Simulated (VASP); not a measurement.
# Si8N (a cell with a defect) in VASP: notebook

Si8N (a cell with a defect) is run at these levels: PBE; tasks: single point.

Everything below comes from runs of VASP 6.6.1. Logs are shortened: lines on timing, memory, paths and dates and some standing lists are left out, and cuts for length are marked.

## (1) The cell of the first run

The cell holds a defect, 9 atoms: a = 5.770 Å, b = 5.770 Å, c = 5.770 Å, α = 109.85°, β = 109.85°, γ = 109.85°.

## (2) Single point, PBE

File INCAR:

```
SYSTEM = Si8N
ALGO     = Normal         ! electronic algorithm
EDIFF    = 1E-6           ! SCF threshold, eV
ENCUT    = 520            ! plane-wave cutoff, eV
GGA      = PE             ! functional
GGA_COMPAT= .False.      
ISIF     = 2              ! what is computed and relaxed
ISMEAR   = 0              ! smearing method
LASPH    = .True.         ! aspherical terms in the spheres
LCHARG   = .False.        ! write CHGCAR
LREAL    = .False.        ! projectors in reciprocal space
LWAVE    = .False.        ! write WAVECAR
NBANDS   = 28             ! bands
NELM     = 120            ! most SCF steps
PREC     = Accurate       ! precision mode
SIGMA    = 0.15           ! smearing width, eV
```

File KPOINTS:

```
k-points
0
Gamma
  6 6 6
  0 0 0
```

File POSCAR:

```
Si8N
1.0
    4.7218258405      2.7261474201      1.8874557466
   -4.7218258405      2.7261474201      1.8874557466
    0.0000000000     -5.4522948402      1.8874557466
Si N
8 1
Direct
    0.0198044603      0.7179030939      0.5216794332
    0.9801955397      0.2820969061      0.4783205668
    0.7140043589      0.7140043589      0.7140043589
    0.2820969061      0.4783205668      0.9801955397
    0.4783205668      0.9801955397      0.2820969061
    0.7179030939      0.5216794332      0.0198044603
    0.2859956411      0.2859956411      0.2859956411
    0.5216794332      0.0198044603      0.7179030939
    0.3845697605     -0.3116539002     -1.1468622063
```

Potentials or basis: VASP PAW PBE potentials, release 64 (Si, N).

On the command line:

```bash
> cat potpaw_PBE.64/Si/POTCAR potpaw_PBE.64/N/POTCAR > POTCAR
> mpirun -np 1 vasp_std > vasp.out
```

OUTCAR:

```text
SYSTEM = Si8N
   EDIFF = 1E-6
   ENCUT = 520
   GGA = PE
   ISIF = 2
   ISMEAR = 0
   LASPH = .True.
   LREAL = .False.
   NELM = 120
   PREC = Accurate

 ion  position               nearest neighbor table
   1  0.020  0.718  0.522-   2 2.36   3 2.38   8 2.39   6 2.39   9 2.42
   2  0.980  0.282  0.478-   9 2.24   1 2.36   7 2.38   5 2.39   4 2.39
   3  0.714  0.714  0.714-   9 2.28   8 2.38   1 2.38   6 2.38   7 2.42
   4  0.282  0.478  0.980-   9 1.66   6 2.36   7 2.38   5 2.39   2 2.39
   5  0.478  0.980  0.282-   9 2.21   8 2.36   7 2.38   4 2.39   2 2.39
   6  0.718  0.522  0.020-   4 2.36   3 2.38   8 2.39   1 2.39
   7  0.286  0.286  0.286-   5 2.38   2 2.38   4 2.38   3 2.42
   8  0.522  0.020  0.718-   9 2.30   5 2.36   3 2.38   6 2.39   1 2.39
   9  0.385  0.688  0.853-   4 1.66   5 2.21   2 2.24   3 2.28   8 2.30   1 2.42

  LATTYP: Found a trigonal (rhomboedric) cell.
 ALAT       =     5.7697494070
 COS(alpha) =    -0.3394793489

  Lattice vectors:

 A1 = (   4.7218258405,   2.7261474201,   1.8874557466)
 A2 = (  -4.7218258405,   2.7261474201,   1.8874557466)
 A3 = (   0.0000000000,  -5.4522948402,   1.8874557466)

Analysis of symmetry for initial positions (statically):
=====================================================================
 Subroutine PRICEL returns:
 Original cell was already a primitive cell.

 Routine SETGRP: Setting up the symmetry group for a
 trigonal (rhombohedral) supercell.

 Subroutine GETGRP returns: Found  1 space group operations
 (whereof  1 operations were pure point group operations)
 out of a pool of 12 trial point group operations.

The static configuration has the point symmetry C_1 .

Analysis of symmetry for dynamics (positions and initial velocities):
=====================================================================
 Subroutine PRICEL returns:
 Original cell was already a primitive cell.

 Routine SETGRP: Setting up the symmetry group for a
 trigonal (rhombohedral) supercell.

 Subroutine GETGRP returns: Found  1 space group operations
 (whereof  1 operations were pure point group operations)
 out of a pool of 12 trial point group operations.

The dynamic configuration has the point symmetry C_1 .

 Subroutine INISYM returns: Found  1 space group operations
 (whereof  1 operations are pure point group operations),
 and found     1 'primitive' translations

----------------------------------------------------------------------------------------

                                     Primitive cell

  volume of cell :     145.7764

  direct lattice vectors                    reciprocal lattice vectors
     4.721825841  2.726147420  1.887455747     0.105891241  0.061136337  0.176604582
    -4.721825841  2.726147420  1.887455747    -0.105891241  0.061136337  0.176604582
     0.000000000 -5.452294840  1.887455747     0.000000000 -0.122272673  0.176604582

  length of vectors
     5.769749407  5.769749407  5.769749407     0.214801734  0.214801734  0.214801734

  position of ions in fractional coordinates (direct lattice)
     0.019804460  0.717903094  0.521679433
     0.980195540  0.282096906  0.478320567
     0.714004359  0.714004359  0.714004359
     0.282096906  0.478320567  0.980195540
     0.478320567  0.980195540  0.282096906
     0.717903094  0.521679433  0.019804460
     0.285995641  0.285995641  0.285995641
     0.521679433  0.019804460  0.717903094
     0.384569760  0.688346100  0.853137794

  ion indices of the primitive-cell ions
   primitive index   ion index
                 1           1
                 2           2
                 3           3
                 4           4
                 5           5
                 6           6
                 7           7
                 8           8
                 9           9

----------------------------------------------------------------------------------------

 KPOINTS: k-points

Automatic generation of k-mesh.
 Grid dimensions read from file:
 generate k-points for:    6    6    6

 Generating k-lattice:

  Cartesian coordinates                     Fractional coordinates (reciprocal lattice)
     0.017648540  0.010189389  0.029434097     0.166666667  0.000000000  0.000000000
    -0.017648540  0.010189389  0.029434097     0.000000000  0.166666667  0.000000000
     0.000000000 -0.020378779  0.029434097     0.000000000  0.000000000  0.166666667

  Length of vectors
     0.035800289  0.035800289  0.035800289

  Shift w.r.t. Gamma in fractional coordinates (k-lattice)
     0.000000000  0.000000000  0.000000000

 Subroutine IBZKPT returns following result:
 ===========================================

 Found    112 irreducible k-points:

 Following reciprocal coordinates:
            Coordinates               Weight
  0.000000  0.000000  0.000000      1.000000
  0.166667  0.000000 -0.000000      2.000000
  0.000000  0.166667 -0.000000      2.000000
 -0.000000 -0.000000  0.166667      2.000000
  0.333333  0.000000  0.000000      2.000000
  0.000000  0.333333  0.000000      2.000000
[... 16 lines left out ...]
 -0.166667  0.500000  0.000000      2.000000
  0.166667  0.000000  0.500000      2.000000
 [... further k-points ...]
   k-points           NKPTS =    112   k-points in BZ     NKDIM =    112   number of bands    NBANDS=     28
   number of dos      NEDOS =    301   number of ions     NIONS =      9
   total plane-waves  NPLWV = 110592
   dimension x,y,z NGX =    48 NGY =   48 NGZ =   48
   dimension x,y,z NGXF=    96 NGYF=   96 NGZF=   96
   ions per type =               8   1
   NGX,Y,Z   is equivalent  to a cutoff of  13.83, 13.83, 13.83 a.u.
   NGXF,Y,Z  is equivalent  to a cutoff of  27.66, 27.66, 27.66 a.u.
 SYSTEM =  Si8N
   PREC   = accura    normal or accurate (medium, high low for compatibility)
   ISTART =      0    job   : 0-new  1-cont  2-samecut
   ICHARG =      2    charge: 1-file 2-atom 10-const
   ISPIN  =      1    spin polarized calculation?
   LNONCOLLINEAR =      F non collinear calculations
   LSORBIT =      F    spin-orbit coupling
   LASPH  =      T    aspherical Exc in radial PAW
   ENCUT  =  520.0 eV  38.22 Ry    6.18 a.u.  10.73 10.73 10.73*2*pi/ulx,y,z
   NELM   =    120;   NELMIN=  2; NELMDL= -5     # of ELM steps
   EDIFF  = 0.1E-05   stopping-criterion for ELM
   LREAL  =      F    real-space projection
   EDIFFG = 0.1E-04   stopping-criterion for IOM
   NSW    =      0    number of steps for IOM
   IBRION =     -1    ionic relax: 0-MD 1-quasi-New 2-CG
   NFREE  =      0    steps in history (QN), initial steepest desc. (CG)
   ISIF   =      2    stress and relaxation
   ISYM   =      2    0-nonsym 1-usesym 2-fastsym
   POTIM  = 0.5000    time-step for ionic-motion
   TEBEG  =    0.0;   TEEND  =   0.0 temperature during run
   PSTRESS=    0.0 pullay stress
   NELECT =      37.0000    total number of electrons
   NUPDOWN=      -1.0000    fix difference up-down
   EMIN   =  10.00;   EMAX   =-10.00  energy-range for DOS
   EFERMI =   0.00;   METHOD = LEGACY
   ISMEAR =     0;   SIGMA  =   0.15  broadening in eV -4-tet -1-fermi 0-gaus
   EFERMI_NEDOS =   21; number of points for ismear=-14 and -15
   IALGO  =     38    algorithm
   IMIX   =      4    mixing-type and parameters
     AMIX     =   0.40;   BMIX     =  1.00
     AMIX_MAG =   1.60;   BMIX_MAG =  1.00
  volume/ion in A,a.u.               =      16.20       109.31
  Fermi-wavevector in a.u.,A,eV,Ry     =   1.036525  1.958748 14.617873  1.074383
  Thomas-Fermi vector in A             =   2.170919
   LORBIT       =      0    0 simple, 1 ext, 2 COOP (PROOUT), +10 PAW based schemes
   GGA     = PE    functional components
   LHFCALC =     F    Hartree Fock is set to
   AEXX    =    0.0000 exact exchange contribution
   IVDW    =     0    specifies the selected vdW correction
   LEPSILON=     F    determine dielectric tensor
   LRPA    =     F    only Hartree local field effects (RPA)
 non-spin polarized calculation
 Gauss-broadening in eV      SIGMA  =   0.15
  energy-cutoff  :      520.00
  volume of cell :      145.78
 maximum number of plane-waves:      3961
 NGX is ok and might be reduce to    48

 number of electron      36.9999999 magnetization

 Free energy of the ion-electron system (eV)
  ---------------------------------------------------
  ext. energy  EPLUGINS =         0.00000000
  ---------------------------------------------------
  free energy    TOTEN  =       -46.45570354 eV

  energy without entropy =      -46.40981396  energy(sigma->0) =      -46.43275875

 E-fermi :   7.4444     XC(G=0): -10.2867

 val. band max:        7.4379240887   @ k =   0.5000   0.3333   0.1667
 cond. band min:       7.4454546596   @ k =   0.5000  -0.1667   0.5000
 fundamental gap:      0.0075305709
 Fermi energy:         7.4443522737

 k-point     1 :       0.0000    0.0000    0.0000
  band No.  band energies     occupation
      1      -9.5759      2.00000
      2      -4.1159      2.00000
      3      -1.9318      2.00000
      4      -1.3560      2.00000
      5      -1.1402      2.00000
      6      -0.4044      2.00000
[... 20 lines left out ...]
     27      12.2685      0.00000
     28      12.7425      0.00000

 k-point     2 :       0.1667    0.0000   -0.0000
  band No.  band energies     occupation
      1      -9.5559      2.00000
      2      -4.0784      2.00000
      3      -2.0609      2.00000
      4      -1.6205      2.00000
      5      -1.4065      2.00000
      6      -0.4052      2.00000
[... 20 lines left out ...]
     27      12.2236      0.00000
     28      12.3350      0.00000

 k-point     3 :       0.0000    0.1667   -0.0000
  band No.  band energies     occupation
      1      -9.5558      2.00000
      2      -4.0781      2.00000
      3      -2.1775      2.00000
      4      -1.5836      2.00000
      5      -1.1946      2.00000
      6      -0.4765      2.00000
[... 20 lines left out ...]
     27      12.1190      0.00000
     28      12.3937      0.00000

 k-point     4 :      -0.0000   -0.0000    0.1667
  band No.  band energies     occupation
      1      -9.5526      2.00000
      2      -4.1739      2.00000
      3      -2.0108      2.00000
      4      -1.5664      2.00000
      5      -1.1354      2.00000
      6      -0.5270      2.00000
[... 578 lines left out ...]
     27      11.5465      0.00000
     28      11.9792      0.00000

 k-point    23 :      -0.1667    0.5000    0.0000
  band No.  band energies     occupation
      1      -9.4954      2.00000
      2      -3.8132      2.00000
      3      -2.8988      2.00000
      4      -2.3026      2.00000
      5      -1.5336      2.00000
      6      -0.3727      2.00000
[... 20 lines left out ...]
     27      11.4331      0.00000
     28      12.2676      0.00000

 k-point    24 :       0.1667    0.0000    0.5000
  band No.  band energies     occupation
      1      -9.4841      2.00000
      2      -4.2198      2.00000
      3      -2.6680      2.00000
      4      -1.8445      2.00000
      5      -1.5346      2.00000
      6      -0.1023      2.00000
[... 20 lines left out ...]
     27      11.7799      0.00000
     28      12.0519      0.00000

 [... further k-points ...]

------------------------ aborting loop because EDIFF is reached ----------------------------------------

  FORCE on cell =-STRESS in cart. coord.  units (eV):
  Direction    XX          YY          ZZ          XY          YZ          ZX
  --------------------------------------------------------------------------------------
  -------------------------------------------------------------------------------------
  Total        4.3569717      8.6286591      2.6899910     -2.7156519      0.8629312      0.3100538
  in kB       47.8859373     94.8345452     29.5647408    -29.8467706      9.4841721      3.4076914
  external PRESSURE =      57.4284078 kB  Pullay stress =       0.0000000 kB

 VOLUME and BASIS-vectors are now :
 -----------------------------------------------------------------------------
  energy-cutoff  :      520.00
  volume of cell :      145.78
      direct lattice vectors                 reciprocal lattice vectors
     4.721825841  2.726147420  1.887455747     0.105891241  0.061136337  0.176604582
    -4.721825841  2.726147420  1.887455747    -0.105891241  0.061136337  0.176604582
     0.000000000 -5.452294840  1.887455747     0.000000000 -0.122272673  0.176604582

 POSITION                                       TOTAL-FORCE (eV/Angst)
 -----------------------------------------------------------------------------------
     -3.29630     -0.83325      2.37704        -0.178256      0.376193      0.137280
      3.29630      0.83325      3.28533         0.236761     -0.107584     -0.405168
      0.00000      0.00000      4.04295         0.021291     -0.018386      0.025974
     -0.92653     -3.27130      3.28533         1.041076     -3.457020     -1.573836
     -2.36977      2.43805      3.28533        -0.209129      1.096826     -0.330378
      0.92653      3.27130      2.37704         1.001122      0.346287      0.478637
      0.00000      0.00000      1.61941         0.283302     -0.111013     -0.159402
      2.36977     -2.43805      2.37704         0.162282     -0.503863     -0.059783
     -1.43438     -1.72663      3.63534        -2.358448      2.378561      1.886675
 -----------------------------------------------------------------------------------
    total drift:                                0.000019     -0.000337     -0.000154

  FREE ENERGIE OF THE ION-ELECTRON SYSTEM (eV)
  ---------------------------------------------------
  free  energy   TOTEN  =       -46.4557035412 eV

  energy  without entropy=      -46.4098139574  energy(sigma->0) =      -46.43275875
```

It took 12 min on 1 thread of Oxide Virtual Turin-like, shared host; peak memory 0.5 GiB.

What came out:

```yaml
Free_energy: -46.4557 eV
Pressure: 5.7 GPa
Largest_force: 3.939 eV/Å
Band_gap_on_the_k_mesh: zero (an odd number of electrons rules out a gap without spin polarisation)
```

Forces in eV/Å, atoms in the order of the input:
```
Si  -0.178  0.376  0.137
Si   0.237 -0.108 -0.405
Si   0.021 -0.018  0.026
Si   1.041 -3.457 -1.574
Si  -0.209  1.097 -0.330
Si   1.001  0.346  0.479
Si   0.283 -0.111 -0.159
Si   0.162 -0.504 -0.060
N   -2.358  2.379  1.887
```

Levels at points of the mesh, in eV from the Fermi level:
| k point | band 14 | band 15 | band 16 | band 17 | band 18 | band 19 | band 20 | band 21 | band 22 | band 23 |
| --- | --- | --- | --- | --- | --- | --- | --- | --- | --- | --- |
| (0.00, 0.00, 0.00) | -2.90 | -2.38 | -1.75 | -1.05 | -0.44 | 0.25 | 0.71 | 2.19 | 2.68 | 3.39 |
| (0.50, 0.00, 0.00) | -2.49 | -1.99 | -1.90 | -1.37 | -0.55 | 0.16 | 0.40 | 0.87 | 1.59 | 2.42 |
| (0.00, 0.50, 0.00) | -2.61 | -1.90 | -1.54 | -1.27 | -0.97 | -0.74 | 0.38 | 1.31 | 1.67 | 2.42 |
| (0.00, 0.00, 0.50) | -2.71 | -2.01 | -1.38 | -1.16 | -0.94 | 0.39 | 0.44 | 1.11 | 1.73 | 2.15 |
| (0.50, 0.50, 0.00) | -2.56 | -2.17 | -1.93 | -1.77 | -0.51 | 0.10 | 0.40 | 1.14 | 1.88 | 2.09 |
| (0.50, 0.00, 0.50) | -2.46 | -2.27 | -1.85 | -1.39 | -0.87 | 0.04 | 0.70 | 1.00 | 1.40 | 2.20 |
| (0.00, 0.50, 0.50) | -2.36 | -1.96 | -1.84 | -1.28 | -0.62 | 0.11 | 0.63 | 1.08 | 1.24 | 2.04 |
| (0.50, 0.50, 0.50) | -2.30 | -1.41 | -0.86 | -0.80 | -0.44 | 0.04 | 0.28 | 2.04 | 2.59 | 2.60 |

Caveat: an odd number of electrons without spin polarisation forces a metal; a magnetic or distorted state may lie lower.

[end of part 1 of 2]
